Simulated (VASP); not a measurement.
# WS2 in VASP: single point with LDA

Aim: the single point of WS2 with LDA.

All numbers are computed with VASP 6.6.1; they aren't measurements. Logs are shortened: lines on timing, memory, paths and dates and some standing lists are left out, and cuts for length are marked.

## 1. The cell of the first run

The cell holds a slab with vacuum, 12 atoms: a = 6.249 Å, b = 6.249 Å, c = 24.040 Å, α = 90.00°, β = 90.00°, γ = 120.00°.

## 2. Single point, LDA

INCAR

```
SYSTEM = WS2
PREC = Accurate ; ENCUT = 520
EDIFF = 1E-6 ; ISMEAR = 0
SIGMA = 0.04 ; LREAL = .False.
LASPH = .True. ; NELM = 100
ALGO = Normal ; ISIF = 2
LWAVE = .False. ; LCHARG = .False.
LDIPOL = .True. ; IDIPOL = 3
DIPOL = 0.5 0.5 0.375 ; NBANDS = 64
```

KPOINTS

```
regular mesh
0
Gamma
  6 6 1
  0 0 0
```

POSCAR

```
WS2
1.0
    6.2489552681      0.0000000000      0.0000000000
   -3.1244776341      5.4117540093      0.0000000000
    0.0000000000      0.0000000000     24.0400000000
S W
8 4
Direct
    0.3333333333      0.1666666667      0.3096856091
    0.3333454586      0.6661974824      0.3096889387
    0.8328782059      0.1657240608      0.3096857252
    0.8338216456      0.6662086991      0.3096849971
    0.3332195738      0.1671182748      0.4395330410
    0.3333477668      0.6661981099      0.4397694447
    0.8324211516      0.1651589503      0.4395334410
    0.8343876429      0.6663183778      0.4395272618
    0.1661921888      0.3330042299      0.3746325061
    0.1673042214      0.8333500415      0.3746315063
    0.6666744619      0.3328630668      0.3746335976
    0.6665400068      0.8322448276      0.3746316705
```

Potentials or basis: VASP PAW LDA potentials, release 64 (S, W_sv).

The run is started by

```bash
> cat potpaw_LDA.64/S/POTCAR potpaw_LDA.64/W_sv/POTCAR > POTCAR
> mpirun -np 1 vasp_std > vasp.out
```

OUTCAR:

```text
SYSTEM = WS2
   PREC = Accurate
   ENCUT = 520
   EDIFF = 1E-6
   ISMEAR = 0
   LREAL = .False.
   LASPH = .True.
   NELM = 100
   ISIF = 2

 ion  position               nearest neighbor table
   1  0.333  0.167  0.310-  10 2.39  11 2.39   9 2.39
   2  0.333  0.666  0.310-  10 2.39  12 2.39   9 2.39
   3  0.833  0.166  0.310-   9 2.39  11 2.39  12 2.39
   4  0.834  0.666  0.310-  12 2.39  11 2.39  10 2.39
   5  0.333  0.167  0.440-   9 2.38  11 2.39  10 2.39
   6  0.333  0.666  0.440-   9 2.39  12 2.39  10 2.39
   7  0.832  0.165  0.440-  12 2.38  11 2.39   9 2.39
   8  0.834  0.666  0.440-  10 2.38  11 2.39  12 2.39
   9  0.166  0.333  0.375-   5 2.38   2 2.39   3 2.39   1 2.39   7 2.39   6 2.39  11 3.12  10 3.12
                            12 3.12  12 3.13  10 3.13  11 3.13
  10  0.167  0.833  0.375-   8 2.38   2 2.39   1 2.39   4 2.39   5 2.39   6 2.39  11 3.12  12 3.12
                             9 3.12   9 3.13  12 3.13  11 3.13
  11  0.667  0.333  0.375-   8 2.39   7 2.39   5 2.39   1 2.39   3 2.39   4 2.39  10 3.12   9 3.12
                            12 3.12  12 3.13   9 3.13  10 3.13
  12  0.667  0.832  0.375-   7 2.38   2 2.39   4 2.39   3 2.39   8 2.39   6 2.39  11 3.12  10 3.12
                             9 3.12   9 3.13  10 3.13  11 3.13

  LATTYP: Found a hexagonal cell.
 ALAT       =     6.2489552681
 C/A-ratio  =     3.8470430606

  Lattice vectors:

 A1 = (   6.2489552681,   0.0000000000,   0.0000000000)
 A2 = (  -3.1244776341,   5.4117540093,   0.0000000000)
 A3 = (   0.0000000000,   0.0000000000,  24.0400000000)

Analysis of symmetry for initial positions (statically):
=====================================================================
 Subroutine PRICEL returns:
 Original cell was already a primitive cell.

 Routine SETGRP: Setting up the symmetry group for a
 hexagonal supercell.

 Subroutine GETGRP returns: Found  1 space group operations
 (whereof  1 operations were pure point group operations)
 out of a pool of 24 trial point group operations.

The static configuration has the point symmetry C_1 .

Analysis of symmetry for dynamics (positions and initial velocities):
=====================================================================
 Subroutine PRICEL returns:
 Original cell was already a primitive cell.

 Routine SETGRP: Setting up the symmetry group for a
 hexagonal supercell.

 Subroutine GETGRP returns: Found  1 space group operations
 (whereof  1 operations were pure point group operations)
 out of a pool of 24 trial point group operations.

The dynamic configuration has the point symmetry C_1 .

 Subroutine INISYM returns: Found  1 space group operations
 (whereof  1 operations are pure point group operations),
 and found     1 'primitive' translations

----------------------------------------------------------------------------------------

                                     Primitive cell

  volume of cell :     812.9801

  direct lattice vectors                    reciprocal lattice vectors
     6.248955268  0.000000000  0.000000000     0.160026750  0.092391487  0.000000000
    -3.124477634  5.411754009  0.000000000     0.000000000  0.184782974  0.000000000
     0.000000000  0.000000000 24.040000000     0.000000000  0.000000000  0.041597338

  length of vectors
     6.248955268  6.248955268 24.040000000     0.184782974  0.184782974  0.041597338

  position of ions in fractional coordinates (direct lattice)
     0.333333333  0.166666667  0.309685609
     0.333345459  0.666197482  0.309688939
     0.832878206  0.165724061  0.309685725
     0.833821646  0.666208699  0.309684997
     0.333219574  0.167118275  0.439533041
     0.333347767  0.666198110  0.439769445
     0.832421152  0.165158950  0.439533441
     0.834387643  0.666318378  0.439527262
     0.166192189  0.333004230  0.374632506
     0.167304221  0.833350041  0.374631506
     0.666674462  0.332863067  0.374633598
     0.666540007  0.832244828  0.374631671

  ion indices of the primitive-cell ions
   primitive index   ion index
                 1           1
                 2           2
                 3           3
                 4           4
                 5           5
                 6           6
                 7           7
                 8           8
                 9           9
                10          10
                11          11
                12          12

----------------------------------------------------------------------------------------

 KPOINTS: regular mesh

Automatic generation of k-mesh.
 Grid dimensions read from file:
 generate k-points for:    6    6    1

 Generating k-lattice:

  Cartesian coordinates                     Fractional coordinates (reciprocal lattice)
     0.026671125  0.015398581  0.000000000     0.166666667 -0.000000000  0.000000000
     0.000000000  0.030797162  0.000000000     0.000000000  0.166666667  0.000000000
     0.000000000  0.000000000  0.041597338     0.000000000  0.000000000  1.000000000

  Length of vectors
     0.030797162  0.030797162  0.041597338

  Shift w.r.t. Gamma in fractional coordinates (k-lattice)
     0.000000000  0.000000000  0.000000000

 Subroutine IBZKPT returns following result:
 ===========================================

 Found     20 irreducible k-points:

 Following reciprocal coordinates:
            Coordinates               Weight
  0.000000  0.000000  0.000000      1.000000
  0.166667  0.000000  0.000000      2.000000
  0.000000  0.166667  0.000000      2.000000
 -0.166667  0.166667  0.000000      2.000000
  0.333333  0.000000  0.000000      2.000000
  0.000000  0.333333  0.000000      2.000000
[... 12 lines left out ...]
  0.500000 -0.166667  0.000000      2.000000
  0.333333  0.333333  0.000000      2.000000
   k-points           NKPTS =     20   k-points in BZ     NKDIM =     20   number of bands    NBANDS=     64
   number of dos      NEDOS =    301   number of ions     NIONS =     12
   total plane-waves  NPLWV = 414720
   dimension x,y,z NGX =    48 NGY =   48 NGZ =  180
   dimension x,y,z NGXF=    96 NGYF=   96 NGZF=  360
   ions per type =               8   4
   NGX,Y,Z   is equivalent  to a cutoff of  12.77, 12.77, 12.45 a.u.
   NGXF,Y,Z  is equivalent  to a cutoff of  25.54, 25.54, 24.90 a.u.
 SYSTEM =  WS2
   PREC   = accura    normal or accurate (medium, high low for compatibility)
   ISTART =      0    job   : 0-new  1-cont  2-samecut
   ICHARG =      2    charge: 1-file 2-atom 10-const
   ISPIN  =      1    spin polarized calculation?
   LNONCOLLINEAR =      F non collinear calculations
   LSORBIT =      F    spin-orbit coupling
   LASPH  =      T    aspherical Exc in radial PAW
   ENCUT  =  520.0 eV  38.22 Ry    6.18 a.u.  11.62 11.62 44.70*2*pi/ulx,y,z
   NELM   =    100;   NELMIN=  2; NELMDL= -5     # of ELM steps
   EDIFF  = 0.1E-05   stopping-criterion for ELM
   LREAL  =      F    real-space projection
   EDIFFG = 0.1E-04   stopping-criterion for IOM
   NSW    =      0    number of steps for IOM
   IBRION =     -1    ionic relax: 0-MD 1-quasi-New 2-CG
   NFREE  =      0    steps in history (QN), initial steepest desc. (CG)
   ISIF   =      2    stress and relaxation
   ISYM   =      2    0-nonsym 1-usesym 2-fastsym
   POTIM  = 0.5000    time-step for ionic-motion
   TEBEG  =    0.0;   TEEND  =   0.0 temperature during run
   PSTRESS=    0.0 pullay stress
   NELECT =     104.0000    total number of electrons
   NUPDOWN=      -1.0000    fix difference up-down
   EMIN   =  10.00;   EMAX   =-10.00  energy-range for DOS
   EFERMI =   0.00;   METHOD = LEGACY
   ISMEAR =     0;   SIGMA  =   0.04  broadening in eV -4-tet -1-fermi 0-gaus
   EFERMI_NEDOS =   21; number of points for ismear=-14 and -15
   IALGO  =     38    algorithm
   IMIX   =      4    mixing-type and parameters
     AMIX     =   0.40;   BMIX     =  1.00
     AMIX_MAG =   1.60;   BMIX_MAG =  1.00
  volume/ion in A,a.u.               =      67.75       457.19
  Fermi-wavevector in a.u.,A,eV,Ry     =   0.824884  1.558804  9.257851  0.680433
  Thomas-Fermi vector in A             =   1.936646
   LORBIT       =      0    0 simple, 1 ext, 2 COOP (PROOUT), +10 PAW based schemes
   GGA     = CA    functional components
   LHFCALC =     F    Hartree Fock is set to
   AEXX    =    0.0000 exact exchange contribution
   IVDW    =     0    specifies the selected vdW correction
   LEPSILON=     F    determine dielectric tensor
   LRPA    =     F    only Hartree local field effects (RPA)
 non-spin polarized calculation
 Gauss-broadening in eV      SIGMA  =   0.04
  energy-cutoff  :      520.00
  volume of cell :      812.98
 maximum number of plane-waves:     21959
 NGX is ok and might be reduce to    48
   NGX = 23   NGY = 23   NGZ = 89

 dipolmoment           0.000000      0.000000      0.000227 electrons x Angstroem

 number of electron     103.9999987 magnetization

 dipolmoment           0.000000      0.000000     -0.000033 electrons x Angstroem

 Free energy of the ion-electron system (eV)
  ---------------------------------------------------
  ext. energy  EPLUGINS =         0.00000000
  ---------------------------------------------------
  free energy    TOTEN  =      -104.60763585 eV

  energy without entropy =     -104.60763585  energy(sigma->0) =     -104.60763585

 E-fermi :  -2.4036     XC(G=0):  -3.3346

 val. band max:       -2.6358510507   @ k =   0.3333   0.3333   0.0000
 cond. band min:      -0.6335297052   @ k =   0.3333   0.3333   0.0000
 fundamental gap:      2.0023213455
 Fermi energy:        -2.4036377048

 k-point     1 :       0.0000    0.0000    0.0000
  band No.  band energies     occupation
      1     -76.0785      2.00000
      2     -76.0558      2.00000
      3     -76.0558      2.00000
      4     -76.0553      2.00000
      5     -40.8337      2.00000
      6     -40.8337      2.00000
[... 56 lines left out ...]
     63       1.4726      0.00000
     64       1.4785      0.00000

 k-point     2 :       0.1667    0.0000    0.0000
  band No.  band energies     occupation
      1     -76.0769      2.00000
      2     -76.0572      2.00000
      3     -76.0558      2.00000
      4     -76.0554      2.00000
      5     -40.8188      2.00000
      6     -40.8184      2.00000
[... 56 lines left out ...]
     63       1.4128      0.00000
     64       1.6171      0.00000

 k-point     3 :       0.0000    0.1667    0.0000
  band No.  band energies     occupation
      1     -76.0769      2.00000
      2     -76.0572      2.00000
      3     -76.0558      2.00000
      4     -76.0554      2.00000
      5     -40.8188      2.00000
      6     -40.8184      2.00000
[... 1128 lines left out ...]
     63       0.8003      0.00000
     64       1.3379      0.00000

 k-point    20 :       0.3333    0.3333    0.0000
  band No.  band energies     occupation
      1     -76.0644      2.00000
      2     -76.0643      2.00000
      3     -76.0639      2.00000
      4     -76.0528      2.00000
      5     -40.7293      2.00000
      6     -40.6882      2.00000
[... 56 lines left out ...]
     63       0.6617      0.00000
     64       1.6115      0.00000

------------------------ aborting loop because EDIFF is reached ----------------------------------------

 vacuum level on the upper side and lower side of the slab       (xc-potential included)        -0.010        -0.010

  FORCE on cell =-STRESS in cart. coord.  units (eV):
  Direction    XX          YY          ZZ          XY          YZ          ZX
  --------------------------------------------------------------------------------------
  -------------------------------------------------------------------------------------
  Total        0.6017736      0.6017860      0.3489285      0.0000080      0.0001561      0.0001722
  in kB        1.1859429      1.1859673      0.6876495      0.0000157      0.0003076      0.0003394
  external PRESSURE =       1.0198532 kB  Pullay stress =       0.0000000 kB

 VOLUME and BASIS-vectors are now :
 -----------------------------------------------------------------------------
  energy-cutoff  :      520.00
  volume of cell :      812.98
      direct lattice vectors                 reciprocal lattice vectors
     6.248955268  0.000000000  0.000000000     0.160026750  0.092391487  0.000000000
    -3.124477634  5.411754009  0.000000000     0.000000000  0.184782974  0.000000000
     0.000000000  0.000000000 24.040000000     0.000000000  0.000000000  0.041597338

 POSITION                                       TOTAL-FORCE (eV/Angst)
 -----------------------------------------------------------------------------------
      1.56224      0.90196      7.44484        -0.000111     -0.001620     -0.038120
      0.00154      3.60530      7.44492         0.000015     -0.000032     -0.042050
      4.68682      0.89686      7.44484         0.001406      0.000726     -0.038143
      3.12896      3.60536      7.44483        -0.001318      0.000811     -0.038027
      1.56012      0.90440     10.56637         0.028794     -0.030989      0.053416
      0.00155      3.60530     10.57206        -0.000172      0.000140     -0.025511
      4.68573      0.89380     10.56638         0.012604      0.040071      0.053280
      3.13215      3.60595     10.56624        -0.041161     -0.009180      0.055297
     -0.00194      1.80214      9.00617         0.017892     -0.000391      0.009416
     -1.55831      4.50989      9.00614        -0.009262     -0.015169      0.009255
      3.12600      1.80137      9.00619         0.000072     -0.000095     -0.008058
      1.56485      4.50390      9.00615        -0.008759      0.015729      0.009244
 -----------------------------------------------------------------------------------
    total drift:                                0.000121     -0.000197     -0.000323

  FREE ENERGIE OF THE ION-ELECTRON SYSTEM (eV)
  ---------------------------------------------------
  free  energy   TOTEN  =      -104.6076358493 eV

  energy  without entropy=     -104.6076358493  energy(sigma->0) =     -104.60763585

 vacuum level on the upper side and lower side of the slab         3.248         3.248
```

Wall time 22 min (1 thread of Intel Xeon 6975P-C (Granite Rapids), shared host); peak memory 1 GiB.

What came out:

```
Free energy            : -104.6076 eV
Largest force          : 0.070 eV/Å
Band gap on the k mesh : 2.00 eV
```

Forces in eV/Å, atoms in the order of the input:
```
S    0.000 -0.002 -0.038
S    0.000  0.000 -0.042
S    0.001  0.001 -0.038
S   -0.001  0.001 -0.038
S    0.029 -0.031  0.053
S    0.000  0.000 -0.026
S    0.013  0.040  0.053
S   -0.041 -0.009  0.055
W    0.018  0.000  0.009
W   -0.009 -0.015  0.009
W    0.000  0.000 -0.008
W   -0.009  0.016  0.009
```

Caveat: spin-orbit coupling is left out, which moves the levels of the heavy elements.
